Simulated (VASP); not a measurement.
# ZnS2 in VASP: a series of runs

ZnS2 is run at these levels: PBE; tasks: single point, relaxation of cell and atoms.

All numbers are computed with VASP 6.6.1; they aren't measurements. Logs are shortened: lines on timing, memory, paths and dates and some standing lists are left out, and cuts for length are marked.

**1. The cell of the first run**

Symmetry: I4/mmm, No. 139, tetragonal system. Conventional cell: a = 4.701 Å, b = 4.701 Å, c = 4.975 Å, α = 90.00°, β = 90.00°, γ = 90.00°. Within 3.5 Å of Zn (site symmetry 4/mmm) lie 8 S at 2.66 Å. S (site symmetry -4m2) has 2 S at 2.49 Å and 4 Zn at 2.66 Å within 3.3 Å.

**2. Single point, PBE**

Contents of INCAR:

```
SYSTEM = ZnS2
PREC = Accurate ; ENCUT = 520
EDIFF = 1E-6 ; ISMEAR = 0
SIGMA = 0.1 ; LREAL = .False.
LASPH = .True. ; NELM = 100
ALGO = Normal ; ISIF = 2
LWAVE = .False. ; LCHARG = .True.
GGA = PE ; LELF = .True.
LVHAR = .True. ; NBANDS = 19
```

Contents of KPOINTS:

```
regular mesh
0
Gamma
  14 14 14
  0 0 0
```

Contents of POSCAR:

```
ZnS2
1.0
   -2.3503307507      2.3503307507      2.4876866714
    2.3503307507     -2.3503307507      2.4876866714
    2.3503307507      2.3503307507     -2.4876866714
Zn S
1 2
Direct
    0.5000000000      0.5000000000      0.0000000000
    0.2500000000      0.7500000000      0.5000000000
    0.7500000000      0.2500000000      0.5000000000
```

Potentials or basis: VASP PAW PBE potentials, release 64 (Zn, S).

Started as:

```console
$ cat potpaw_PBE.64/Zn/POTCAR potpaw_PBE.64/S/POTCAR > POTCAR
$ mpirun -np 1 vasp_std > vasp.out
```

OUTCAR:

```text
SYSTEM = ZnS2
   PREC = Accurate
   ENCUT = 520
   EDIFF = 1E-6
   ISMEAR = 0
   LREAL = .False.
   LASPH = .True.
   NELM = 100
   ISIF = 2
   GGA = PE

 ion  position               nearest neighbor table
   1  0.500  0.500  0.000-   2 2.66   3 2.66   2 2.66   3 2.66   2 2.66   3 2.66   2 2.66   3 2.66

   2  0.250  0.750  0.500-   3 2.49   3 2.49   1 2.66   1 2.66   1 2.66   1 2.66
   3  0.750  0.250  0.500-   2 2.49   2 2.49   1 2.66   1 2.66   1 2.66   1 2.66

  LATTYP: Found a body centered tetragonal cell.
 ALAT       =     4.7006615014
 C/A-ratio  =     1.0584411027

  Lattice vectors:

 A1 = (  -2.3503307507,   2.3503307507,   2.4876866714)
 A2 = (   2.3503307507,  -2.3503307507,   2.4876866714)
 A3 = (   2.3503307507,   2.3503307507,  -2.4876866714)

Analysis of symmetry for initial positions (statically):
=====================================================================
 Subroutine PRICEL returns:
 Original cell was already a primitive cell.

 Routine SETGRP: Setting up the symmetry group for a
 body centered tetragonal supercell.

 Subroutine GETGRP returns: Found 16 space group operations
 (whereof 16 operations were pure point group operations)
 out of a pool of 16 trial point group operations.

The static configuration has the point symmetry D_4h.

Analysis of symmetry for dynamics (positions and initial velocities):
=====================================================================
 Subroutine PRICEL returns:
 Original cell was already a primitive cell.

 Routine SETGRP: Setting up the symmetry group for a
 body centered tetragonal supercell.

 Subroutine GETGRP returns: Found 16 space group operations
 (whereof 16 operations were pure point group operations)
 out of a pool of 16 trial point group operations.

The dynamic configuration has the point symmetry D_4h.

 Subroutine INISYM returns: Found 16 space group operations
 (whereof 16 operations are pure point group operations),
 and found     1 'primitive' translations

----------------------------------------------------------------------------------------

                                     Primitive cell

  volume of cell :      54.9685

  direct lattice vectors                    reciprocal lattice vectors
    -2.350330751  2.350330751  2.487686671     0.000000000  0.212736016  0.200989942
     2.350330751 -2.350330751  2.487686671     0.212736016  0.000000000  0.200989942
     2.350330751  2.350330751 -2.487686671     0.212736016  0.212736016  0.000000000

  length of vectors
     4.151709798  4.151709798  4.151709798     0.292666310  0.292666310  0.300854159

  position of ions in fractional coordinates (direct lattice)
     0.500000000  0.500000000  0.000000000
     0.250000000  0.750000000  0.500000000
     0.750000000  0.250000000  0.500000000

  ion indices of the primitive-cell ions
   primitive index   ion index
                 1           1
                 2           2
                 3           3

----------------------------------------------------------------------------------------

 KPOINTS: regular mesh

Automatic generation of k-mesh.
 Grid dimensions read from file:
 generate k-points for:   14   14   14

 Generating k-lattice:

  Cartesian coordinates                     Fractional coordinates (reciprocal lattice)
     0.000000000  0.015195430  0.014356424     0.071428571  0.000000000  0.000000000
     0.015195430  0.000000000  0.014356424     0.000000000  0.071428571  0.000000000
     0.015195430  0.015195430  0.000000000     0.000000000  0.000000000  0.071428571

  Length of vectors
     0.020904736  0.020904736  0.021489583

  Shift w.r.t. Gamma in fractional coordinates (k-lattice)
     0.000000000  0.000000000  0.000000000

 Subroutine IBZKPT returns following result:
 ===========================================

 Found    244 irreducible k-points:

 Following reciprocal coordinates:
            Coordinates               Weight
  0.000000  0.000000  0.000000      1.000000
  0.071429  0.000000  0.000000      8.000000
  0.142857 -0.000000  0.000000      8.000000
  0.214286  0.000000 -0.000000      8.000000
  0.285714  0.000000  0.000000      8.000000
  0.357143  0.000000  0.000000      8.000000
[... 16 lines left out ...]
  0.214286  0.142857  0.000000     16.000000
  0.285714  0.142857  0.000000     16.000000
 [... further k-points ...]
   k-points           NKPTS =    244   k-points in BZ     NKDIM =    244   number of bands    NBANDS=     19
   number of dos      NEDOS =    301   number of ions     NIONS =      3
   total plane-waves  NPLWV =  32768
   dimension x,y,z NGX =    32 NGY =   32 NGZ =   32
   dimension x,y,z NGXF=    64 NGYF=   64 NGZF=   64
   ions per type =               1   2
   NGX,Y,Z   is equivalent  to a cutoff of  12.81, 12.81, 12.81 a.u.
   NGXF,Y,Z  is equivalent  to a cutoff of  25.63, 25.63, 25.63 a.u.
 SYSTEM =  ZnS2
   PREC   = accura    normal or accurate (medium, high low for compatibility)
[... 41 lines left out ...]
  energy-cutoff  :      520.00
  volume of cell :       54.97
 maximum number of plane-waves:      1500
   NGX = 15   NGY = 15   NGZ = 15

 number of electron      23.9999990 magnetization

 Free energy of the ion-electron system (eV)
  ---------------------------------------------------
  ext. energy  EPLUGINS =         0.00000000
  ---------------------------------------------------
  free energy    TOTEN  =        -9.00867881 eV

  energy without entropy =       -9.00268953  energy(sigma->0) =       -9.00568417

 E-fermi :   4.3279     XC(G=0): -10.1793

 val. band max:        4.3268700911   @ k =  -0.1429  -0.1429   0.1429
 cond. band min:       4.3288453720   @ k =  -0.4286   0.5000   0.3571
 fundamental gap:      0.0019752809
 Fermi energy:         4.3278546814

 k-point     1 :       0.0000    0.0000    0.0000
  band No.  band energies     occupation
      1     -10.8583      2.00000
      2      -5.6343      2.00000
      3      -3.1834      2.00000
      4      -2.7896      2.00000
      5      -2.7896      2.00000
      6      -2.5454      2.00000
[... 11 lines left out ...]
     18      10.1156      0.00000
     19      12.8621      0.00000

 k-point     2 :       0.0714    0.0000    0.0000
  band No.  band energies     occupation
      1     -10.8131      2.00000
      2      -5.7873      2.00000
      3      -3.0965      2.00000
      4      -2.7863      2.00000
      5      -2.7607      2.00000
      6      -2.5456      2.00000
[... 11 lines left out ...]
     18      10.2368      0.00000
     19      13.1722      0.00000

 k-point     3 :       0.1429   -0.0000    0.0000
  band No.  band energies     occupation
      1     -10.6786      2.00000
      2      -6.1704      2.00000
      3      -2.9475      2.00000
      4      -2.7782      2.00000
      5      -2.6588      2.00000
      6      -2.5444      2.00000
[... 11 lines left out ...]
     18      10.5903      0.00000
     19      14.0101      0.00000

 k-point     4 :       0.2143    0.0000   -0.0000
  band No.  band energies     occupation
      1     -10.4580      2.00000
      2      -6.6681      2.00000
      3      -2.8549      2.00000
      4      -2.7704      2.00000
      5      -2.5375      2.00000
      6      -2.5228      2.00000
[... 11 lines left out ...]
     18      11.1496      0.00000
     19      14.8051      0.00000

 k-point     5 :       0.2857    0.0000    0.0000
  band No.  band energies     occupation
      1     -10.1567      2.00000
      2      -7.2128      2.00000
      3      -2.8003      2.00000
      4      -2.7674      2.00000
      5      -2.5217      2.00000
      6      -2.5001      2.00000
[... 11 lines left out ...]
     18      11.8791      0.00000
     19      14.0574      0.00000
[... 334 lines left out ...]
      2      -5.6904      2.00000
      3      -3.1732      2.00000
      4      -2.7782      2.00000
      5      -2.7433      2.00000
      6      -2.5486      2.00000
[... 11 lines left out ...]
     18      10.3075      0.00000
     19      13.0652      0.00000

 k-point    22 :       0.1429    0.1429    0.0000
  band No.  band energies     occupation
      1     -10.2916      2.00000
      2      -7.0636      2.00000
      3      -2.8022      2.00000
      4      -2.7560      2.00000
      5      -2.5288      2.00000
      6      -2.4849      2.00000
[... 11 lines left out ...]
     18      11.2789      0.00000
     19      15.9858      0.00000

 k-point    23 :       0.2143    0.1429    0.0000
  band No.  band energies     occupation
      1      -9.9740      2.00000
      2      -7.5595      2.00000
      3      -2.7707      2.00000
      4      -2.7472      2.00000
      5      -2.5153      2.00000
      6      -2.4886      2.00000
[... 11 lines left out ...]
     18      11.9256      0.00000
     19      15.4270      0.00000

 k-point    24 :       0.2857    0.1429    0.0000
  band No.  band energies     occupation
      1      -9.5826      2.00000
      2      -8.0546      2.00000
      3      -2.7563      2.00000
      4      -2.7351      2.00000
      5      -2.5133      2.00000
      6      -2.4913      2.00000
[... 11 lines left out ...]
     18      12.6519      0.00000
     19      14.9708      0.00000

 [... further k-points ...]
[... 5 lines left out ...]
  --------------------------------------------------------------------------------------
  -------------------------------------------------------------------------------------
  Total        0.0308665      0.0308665     -0.0193373      0.0000000     -0.0000000      0.0000000
  in kB        0.8996729      0.8996729     -0.5636278      0.0000000     -0.0000000      0.0000000
  external PRESSURE =       0.4119060 kB  Pullay stress =       0.0000000 kB

 VOLUME and BASIS-vectors are now :
 -----------------------------------------------------------------------------
  energy-cutoff  :      520.00
  volume of cell :       54.97
      direct lattice vectors                 reciprocal lattice vectors
    -2.350330751  2.350330751  2.487686671     0.000000000  0.212736016  0.200989942
     2.350330751 -2.350330751  2.487686671     0.212736016  0.000000000  0.200989942
     2.350330751  2.350330751 -2.487686671     0.212736016  0.212736016  0.000000000

 POSITION                                       TOTAL-FORCE (eV/Angst)
 -----------------------------------------------------------------------------------
      0.00000      0.00000      2.48769        -0.000000     -0.000000     -0.000000
      2.35033     -0.00000      1.24384         0.000000     -0.000000      0.000000
     -0.00000      2.35033      1.24384        -0.000000      0.000000      0.000000
 -----------------------------------------------------------------------------------
    total drift:                               -0.000000     -0.000000     -0.000000

  FREE ENERGIE OF THE ION-ELECTRON SYSTEM (eV)
  ---------------------------------------------------
  free  energy   TOTEN  =        -9.0086788050 eV

  energy  without entropy=       -9.0026895270  energy(sigma->0) =       -9.00568417
```

Run time: 2.6 min. Hardware: 1 thread of Intel Xeon Platinum 8259CL at 2.50GHz (Skylake/Cascade Lake), shared host; peak memory 0.34 GiB.

Results:

```
Free energy            : -9.0087 eV
Pressure               : 0.0 GPa
Band gap on the k mesh : zero (band 12 reaches 5.09 eV, above the bottom of band 13 at 2.92 eV)
```

Stress tensor (GPa, compression positive):
```
 0.09  0.00  0.00
 0.00  0.09  0.00
 0.00  0.00 -0.06
```

Levels at points of the mesh, in eV from the Fermi level:
| k point | band 10 | band 11 | band 12 | band 13 | band 14 | band 15 |
| --- | --- | --- | --- | --- | --- | --- |
| (0.00, 0.00, 0.00) | -2.40 | -1.52 | -1.52 | 0.23 | 3.42 | 3.69 |
| (0.50, 0.00, 0.00) | -3.13 | -2.13 | -1.68 | -1.41 | 3.62 | 5.64 |
| (0.50, 0.50, 0.00) | -3.22 | -1.14 | 0.77 | 1.86 | 4.35 | 4.77 |
| (0.50, 0.50, 0.50) | -5.47 | -0.70 | 0.58 | 0.58 | 4.55 | 6.09 |

**3. Relaxation of cell and atoms, PBE**

Contents of INCAR:

```
SYSTEM = ZnS2
PREC = Accurate
ENCUT = 600
EDIFF = 1E-7
ISMEAR = 0
SIGMA = 0.1
LREAL = .False.
LASPH = .True.
NELM = 100
ALGO = Normal
ISIF = 3
LWAVE = .False.
LCHARG = .False.
GGA = PE
IBRION = 2
NSW = 90
EDIFFG = -0.04
```

Contents of KPOINTS:

```
regular mesh
0
Gamma
  4 4 4
  0 0 0
```

Contents of POSCAR:

```
ZnS2
1.0
    5.4639073800      0.0000000000      0.0000000000
    0.0000000000      5.4639073800      0.0000000000
    0.0000000000      0.0000000000      4.1198698900
Zn S
2 4
Direct
    0.5000000000      0.5000000000      0.0000000000
    0.0000000000      0.0000000000      0.5000000000
    0.0000000000      0.5000000000      0.7484760600
    0.5000000000      0.0000000000      0.7484760600
    0.0000000000      0.5000000000      0.2515239400
    0.5000000000      0.0000000000      0.2515239400
```

Potentials or basis: VASP PAW PBE potentials, release 64 (Zn, S).

Started as:

```console
$ cat potpaw_PBE.64/Zn/POTCAR potpaw_PBE.64/S/POTCAR > POTCAR
$ mpirun -np 1 vasp_std > vasp.out
```

Wall time 15 min (1 thread of Intel Xeon Platinum 8259CL at 2.50GHz (Skylake/Cascade Lake), shared host); peak memory 0.31 GiB.

It converged, with:

* Free energy: -18.2741 eV
* Relaxed volume: 18.29 Å³/atom
* Relaxed cell: a = 4.694 Å, b = 4.694 Å, c = 4.981 Å, α = 90.00°, β = 90.00°, γ = 90.00°
* Space group after relaxing (to 0.05 Å): I4/mmm (No. 139)
* Energy gained by relaxing: 613.3 meV/atom
* Ionic steps: 14
* Pressure after relaxing: -0.2 GPa
* Largest force after relaxing: 0.009 eV/Å
* Band gap on the k mesh: zero (band 24 reaches 5.12 eV, above the bottom of band 25 at 2.93 eV)

Forces on the atoms (eV/Å):
```
Zn   0.000  0.000  0.000
Zn   0.000  0.000  0.000
S    0.000  0.000  0.009
S    0.000  0.000  0.009
S    0.000  0.000 -0.009
S    0.000  0.000 -0.009
```

Stress tensor (GPa, compression positive):
```
-0.13  0.00  0.00
 0.00 -0.13  0.00
 0.00  0.00 -0.31
```

The path:
```
step  energy change (eV)  largest force (eV/Å)  pressure (GPa)  volume (Å³)
   1              0.0000                0.3200            3.53       123.00
   2             -1.5667                1.5184           -2.95       130.58
   3             -1.5117                0.2217          -11.22       148.17
   4             -2.4045                0.1359           -9.69       140.47
   5             -2.4070                0.1872           -8.23       137.67
   6             -3.0778                0.1576           -8.13       128.68
   7             -3.1513                0.1171           -7.62       125.90
   8             -3.5787                0.3256           -2.95       114.43
   9             -3.6323                0.4199           -0.04       109.78
  10             -3.6326                0.4273            0.22       109.42
  11             -3.6553                0.3260            0.21       109.33
  12             -3.6747                0.0148            0.45       109.07
  13             -3.6757                0.0819            0.39       109.12
  14             -3.6796                0.0093           -0.19       109.75
```

Final structure:
```
Zn S
1.0
     4.69392    0.00000    0.00000
     0.00000    4.69392    0.00000
     0.00000    0.00000    4.98110
Zn S
2 4
Direct
  0.50000 0.50000 0.00000
  0.00000 0.00000 0.50000
  0.00000 0.50000 0.74980
  0.50000 0.00000 0.74980
  0.00000 0.50000 0.25020
  0.50000 0.00000 0.25020
```

Levels at points of the mesh, in eV from the Fermi level:
```csv
k point,band 20,band 21,band 22,band 23,band 24,band 25,band 26,band 27,band 28
"(0.00, 0.00, 0.00)",-2.34,-1.49,-1.49,-0.65,0.29,0.63,0.63,3.43,3.73
"(0.50, 0.00, 0.00)",-4.09,-1.48,-1.48,-0.65,-0.65,2.36,2.37,4.29,4.29
"(0.50, 0.50, 0.00)",-3.20,-1.07,-1.07,0.81,0.82,1.88,1.90,4.38,4.38
"(0.00, 0.00, 0.50)",-2.41,-1.00,-1.00,-0.99,-0.99,-0.92,-0.90,0.26,0.28
"(0.50, 0.00, 0.50)",-3.08,-2.09,-2.09,-1.64,-1.63,-1.37,-1.35,3.68,3.68
"(0.50, 0.50, 0.50)",-1.47,-1.45,-1.45,-0.40,-0.39,-0.23,-0.22,4.75,4.76
```

Caveat: the k points lie up to 0.33 Å⁻¹ apart in the final cell.

**4. Relaxation of cell and atoms, PBE**

This run uses another cell than the first one, of 18.23 Å³/atom, 0.995 times its volume.

Contents of INCAR:

```
SYSTEM = ZnS2
ALGO = Normal
EDIFF = 1E-6
EDIFFG = -0.01
ENCUT = 600
GGA = PE
IBRION = 2
ISIF = 3
ISMEAR = 0
LASPH = .TRUE.
LCHARG = .FALSE.
LREAL = .FALSE.
LWAVE = .FALSE.
NELM = 80
NSW = 100
PREC = Accurate
SIGMA = 0.1
```

Contents of KPOINTS:

```
k-points
0
G
  14 14 14
  0 0 0
```

Contents of POSCAR:

```
ZnS2
1.0
   -2.3445896461      2.3445896461      2.4876769919
    2.3445896461     -2.3445896461      2.4876769919
    2.3445896461      2.3445896461     -2.4876769919
Zn S
1 2
Direct
    0.5000000000      0.5000000000      0.0000000000
    0.2500000000      0.7500000000      0.5000000000
    0.7500000000      0.2500000000      0.5000000000
```

Started as:

```console
$ cat potpaw_PBE.64/Zn/POTCAR potpaw_PBE.64/S/POTCAR > POTCAR
$ mpirun -np 1 vasp_std > vasp.out
```

It took 13 min on 1 thread of Intel Xeon Platinum 8259CL at 2.50GHz (Skylake/Cascade Lake), shared host; peak memory 0.41 GiB.

Results (log left out):

| Quantity | Value |
| --- | --- |
| Free energy | -9.0088 eV |
| Relaxed volume | 18.34 Å³/atom |
| Relaxed cell | a = 4.153 Å, b = 4.153 Å, c = 4.153 Å, α = 111.02°, β = 111.02°, γ = 106.42° |
| Space group after relaxing (to 0.05 Å) | I4/mmm (No. 139) |
| Energy gained by relaxing | 0.2 meV/atom |
| Ionic steps | 4 |
| Pressure after relaxing | 0.0 GPa |
| Band gap on the k mesh | zero (band 12 reaches 5.08 eV, above the bottom of band 13 at 2.91 eV) |

Step by step:
| step | energy change (eV) | largest force (eV/Å) | pressure (GPa) | volume (Å³) |
| --- | --- | --- | --- | --- |
| 1 | 0.0000 | 0.0000 | 0.38 | 54.70 |
| 2 | -0.0005 | 0.0000 | -0.05 | 55.05 |
| 3 | -0.0005 | 0.0000 | -0.04 | 55.04 |
| 4 | -0.0005 | 0.0000 | -0.01 | 55.02 |

Final structure:
```
Zn S
1.0
    -2.35176    2.35176    2.48701
     2.35176   -2.35176    2.48701
     2.35176    2.35176   -2.48701
Zn S
1 2
Direct
  0.50000 0.50000 0.00000
  0.25000 0.75000 0.50000
  0.75000 0.25000 0.50000
```

Levels at points of the mesh, in eV from the Fermi level:
```
           k point  band 9  band 10  band 11  band 12  band 13  band 14  band 15  band 16
(0.00, 0.00, 0.00)   -2.40    -2.40    -1.51    -1.51     0.21     3.43     3.69     3.69
(0.50, 0.00, 0.00)   -3.46    -3.13    -2.13    -1.68    -1.41     3.61     5.63     7.59
(0.50, 0.50, 0.00)   -6.41    -3.21    -1.15     0.76     1.86     4.36     4.76     6.57
(0.50, 0.50, 0.50)   -5.46    -5.46    -0.70     0.58     0.58     4.56     6.09     7.93
```

**5. The runs side by side**

```csv
task,cell,k mesh,cutoff (eV),gap on the mesh (eV),pressure (GPa),relaxed volume (Å³/atom)
single point,"a = 4.152 Å, angles 111.0, 111.0, 106.4°, 3 atoms",14 × 14 × 14,520,none,0.0,-
relaxation of cell and atoms,"relaxed from a = 5.464, b = 5.464, c = 4.120 Å, 6 atoms",4 × 4 × 4,600,none,-0.2,18.29
relaxation of cell and atoms,"relaxed from a = 4.145 Å, angles 111.1, 111.1, 106.2°, 3 atoms",14 × 14 × 14,600,none,0.0,18.34
```

Alike in all rows: level PBE; potentials or basis VASP PAW PBE potentials, release 64 (Zn, S); no spin polarisation; smearing gaussian 0.1 eV.

Caveats: some runs use coarse meshes.

Absolute energies hang on the potentials; compare differences alone.
